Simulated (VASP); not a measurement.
# C (C2/m) in VASP: a series of runs, part 2 of 2

VASP 6.6.1. The steps go on from the part before.

### Step 3. Single point, PBE+D3(BJ) (atoms displaced along several vibrational modes)

File INCAR:

```
SYSTEM = C
  PREC = Accurate
  ENCUT = 520
  EDIFF = 1E-6
  ISMEAR = 0
  SIGMA = 0.05
  LREAL = .FALSE.
  LASPH = .TRUE.
  NELM = 80
  ALGO = Normal
  ISIF = 2
  LWAVE = .FALSE.
  LCHARG = .TRUE.
  GGA = PE
  IVDW = 12
  LELF = .TRUE.
  LVHAR = .TRUE.
  NBANDS = 11
```

File KPOINTS:

```
regular mesh
0
G
  15 15 15
  0 0 0
```

File POSCAR:

```
C
1.0
    1.2324984681      0.7115833223      3.3613878357
   -1.2324984681      0.7115833223      3.3613878357
    0.0000000000     -1.4231666447      3.3613878357
C
2
Direct
    0.1501482891      0.1501482891      0.1712280412
    0.8498517109      0.8498517109      0.8287719588
```

Potentials or basis: VASP PAW PBE potentials, release 64 (C).

On the command line:

```bash
$ cat potpaw_PBE.64/C/POTCAR > POTCAR
$ mpirun -np 1 vasp_std > vasp.out
```

OUTCAR:

```text
SYSTEM = C
   PREC = Accurate
   ENCUT = 520
   EDIFF = 1E-6
   ISMEAR = 0
   LREAL = .FALSE.
   LASPH = .TRUE.
   NELM = 80
   ISIF = 2
   GGA = PE
   IVDW = 12
 IVDW          = 12

 ion  position               nearest neighbor table
   1  0.150  0.150  0.171-   2 1.38   2 1.47   2 1.47
   2  0.850  0.850  0.829-   1 1.38   1 1.47   1 1.47

  LATTYP: Found a trigonal (rhomboedric) cell.
 ALAT       =     3.6502508791
 COS(alpha) =     0.7719881893

  Lattice vectors:

 A1 = (   1.2324984681,   0.7115833223,   3.3613878357)
 A2 = (  -1.2324984681,   0.7115833223,   3.3613878357)
 A3 = (   0.0000000000,  -1.4231666447,   3.3613878357)

Analysis of symmetry for initial positions (statically):
=====================================================================
 Subroutine PRICEL returns:
 Original cell was already a primitive cell.

 Routine SETGRP: Setting up the symmetry group for a
 trigonal (rhombohedral) supercell.

 Subroutine GETGRP returns: Found  4 space group operations
 (whereof  4 operations were pure point group operations)
 out of a pool of 12 trial point group operations.

The static configuration has the point symmetry C_2h.

Analysis of symmetry for dynamics (positions and initial velocities):
=====================================================================
 Subroutine PRICEL returns:
 Original cell was already a primitive cell.

 Routine SETGRP: Setting up the symmetry group for a
 trigonal (rhombohedral) supercell.

 Subroutine GETGRP returns: Found  4 space group operations
 (whereof  4 operations were pure point group operations)
 out of a pool of 12 trial point group operations.

The dynamic configuration has the point symmetry C_2h.

 Subroutine INISYM returns: Found  4 space group operations
 (whereof  4 operations are pure point group operations),
 and found     1 'primitive' translations

[... 120 lines left out ...]
   LHFCALC =     F    Hartree Fock is set to
   AEXX    =    0.0000 exact exchange contribution
   IVDW    =    12    specifies the selected vdW correction
   LEPSILON=     F    determine dielectric tensor
   LRPA    =     F    only Hartree local field effects (RPA)
 non-spin polarized calculation
 Gauss-broadening in eV      SIGMA  =   0.05
  energy-cutoff  :      520.00
  volume of cell :       17.69
 maximum number of plane-waves:       490
   NGX = 13   NGY = 13   NGZ = 13

 number of electron       8.0000000 magnetization

 Free energy of the ion-electron system (eV)
  ---------------------------------------------------
  ext. energy  EPLUGINS =         0.00000000
  ---------------------------------------------------
  free energy    TOTEN  =       -18.02958116 eV

  energy without entropy =      -18.02957995  energy(sigma->0) =      -18.02958055

 E-fermi :   4.5574     XC(G=0): -10.3538

 val. band max:        4.4574036093   @ k =   0.2667   0.0000  -0.3333
 cond. band min:       4.6490625696   @ k =  -0.3333   0.3333   0.0000
 fundamental gap:      0.1916589603
 Fermi energy:         4.5574002139

 k-point     1 :       0.0000    0.0000    0.0000
  band No.  band energies     occupation
      1     -14.9121      2.00000
      2      -1.7667      2.00000
      3       1.1254      2.00000
      4       2.8586      2.00000
      5       8.1225      0.00000
      6      11.8561      0.00000
      7      14.0666      0.00000
      8      16.5909      0.00000
      9      17.2530      0.00000
     10      27.3496      0.00000
     11      30.4800      0.00000
[... 309 lines left out ...]
 k-point    24 :       0.2667    0.0667    0.0000
  band No.  band energies     occupation
      1     -13.5068      2.00000
      2      -2.2117      2.00000
      3      -0.4830      2.00000
      4      -0.1338      2.00000
      5       9.3969      0.00000
      6      12.9551      0.00000
      7      13.8630      0.00000
      8      17.1806      0.00000
      9      19.7959      0.00000
     10      24.4878      0.00000
     11      27.9319      0.00000

 [... further k-points ...]

------------------------ aborting loop because EDIFF is reached ----------------------------------------

 Edisp (eV)   -0.31241

 E8    (eV) :    -0.0885

  FORCE on cell =-STRESS in cart. coord.  units (eV):
  Direction    XX          YY          ZZ          XY          YZ          ZX
  --------------------------------------------------------------------------------------
  -------------------------------------------------------------------------------------
  Total      -0.30204     0.95508    -0.68087     0.00000    -0.61446     0.00000
  in kB     -27.35835    86.51038   -61.67283     0.00000   -55.65749     0.00000
  external pressure =       -0.84 kB  Pullay stress =        0.00 kB

 VOLUME and BASIS-vectors are now :
 -----------------------------------------------------------------------------
  energy-cutoff  :      520.00
  volume of cell :       17.69
      direct lattice vectors                 reciprocal lattice vectors
     1.232498468  0.711583322  3.361387836     0.405680017  0.234219467  0.099165389
    -1.232498468  0.711583322  3.361387836    -0.405680017  0.234219467  0.099165389
     0.000000000 -1.423166645  3.361387836     0.000000000 -0.468438935  0.099165389

 POSITION                                       TOTAL-FORCE (eV/Angst)
 -----------------------------------------------------------------------------------
      0.00000     -0.03000      1.58498         0.000000      3.235394      3.061966
      0.00000      0.03000      8.49919         0.000000     -3.235394     -3.061966
 -----------------------------------------------------------------------------------
    total drift:                               -0.000000     -0.000000      0.000000

  FREE ENERGIE OF THE ION-ELECTRON SYSTEM (eV)
  ---------------------------------------------------
  free  energy   TOTEN  =       -18.3419925105 eV

  energy  without entropy=      -18.3419913038  energy(sigma->0) =      -18.34199191
```

OSZICAR:

```text
N       E                     dE             d eps       ncg     rms          rms(c)
DAV:   1     0.612541426579E+01    0.61254E+01   -0.45248E+03 20401   0.663E+02
DAV:   2    -0.185588981108E+02   -0.24684E+02   -0.23388E+02 26135   0.130E+02
DAV:   3    -0.191557225955E+02   -0.59682E+00   -0.59568E+00 25207   0.170E+01
DAV:   4    -0.191578242113E+02   -0.21016E-02   -0.21015E-02 23020   0.123E+00
DAV:   5    -0.191578320943E+02   -0.78830E-05   -0.78831E-05 25637   0.698E-02    0.619E+00
DAV:   6    -0.182964731177E+02    0.86136E+00   -0.72565E-01 23688   0.502E+00    0.360E+00
DAV:   7    -0.180260512019E+02    0.27042E+00   -0.82091E-01 24728   0.536E+00    0.101E+00
DAV:   8    -0.180296571602E+02   -0.36060E-02   -0.21213E-02 22231   0.937E-01    0.106E-01
DAV:   9    -0.180295049317E+02    0.15223E-03   -0.59150E-04 24671   0.162E-01    0.489E-02
DAV:  10    -0.180295769560E+02   -0.72024E-04   -0.99269E-05 22597   0.694E-02    0.192E-02
DAV:  11    -0.180295808839E+02   -0.39280E-05   -0.69478E-06 24616   0.172E-02    0.216E-03
DAV:  12    -0.180295811556E+02   -0.27168E-06   -0.66120E-07 22662   0.612E-03
   1 F= -.18341993E+02 E0= -.18341992E+02  d E =-.120673E-05
```

stdout:

```text
POSCAR found type information on POSCAR C
 POSCAR found :  1 types and       2 ions
 scaLAPACK will be used
 LDA part: xc-table for (Slater+PW92), standard interpolation
 POSCAR, INCAR and KPOINTS ok, starting setup
 FFT: planning ... GRIDC
 FFT: planning ... GRID_SOFT
 FFT: planning ... GRID
 WAVECAR not read
 entering main loop
```

It took 94 s on 1 thread of Intel Xeon 6975P-C (Granite Rapids), shared host; peak memory 0.27 GiB.

Results:

```yaml
Free_energy: -18.3420 eV
Pressure: -0.1 GPa
Largest_force: 4.455 eV/Å
Dispersion_energy_per_atom: -0.156 eV
```

Forces in eV/Å, atoms in the order of the input:
```
C    0.000  3.235  3.062
C    0.000 -3.235 -3.062
```

Caveat: the cell differs from its parent crystal (atoms displaced along several vibrational modes); the stress differs along the axes, from -6 to 9 GPa; forces of over 1 eV/Å act on the atoms, so gaps and moduli don't describe the material at rest.
